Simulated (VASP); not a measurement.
Runs of VASP 6.6.1 on FeNi3. The structure is that of space group Pm-3m (No. 221), or close to it. The cells are those of the table. 

```tsv
cell	gap on the mesh (eV)	pressure (GPa)
a = 3.543 Å, 4 atoms	none	-7.9
a = 3.450 Å, 4 atoms	none	9.6
a = 3.479 Å, 4 atoms	none	3.5
a = 3.474 Å, 4 atoms	none	(b)
a = 3.545 Å, 4 atoms	none	-8.1
a = 3.521 Å, 4 atoms	none	(a)
a = 3.497 Å, 4 atoms	none	-0.1
```

Alike in all rows: task single point; level PBE; potentials or basis VASP PAW PBE potentials, release 64 (Fe, Ni); no spin polarisation; k mesh 12 × 12 × 12; cutoff (eV) 520; smearing gaussian 0.05 eV.

Task: Estimate the missing entries.

Result: (a) -4.3; (b) 4.4.

Caveats: the run has no spin polarisation; the cell stands under tension (at least some runs); the cell stands under pressure (at least some runs).

A gap of «none» marks levels without a gap at the run's occupations.

Run times: 7 timed runs behind this (PBE single point; inputs of 4 atoms) needed 2.3 to 3.8 min of wall time each (median 3.1 min), on one MPI rank of Intel Xeon 8259CL. Launch command: `mpirun -np 1 vasp_std > vasp.out`. The hosts were shared with other jobs.
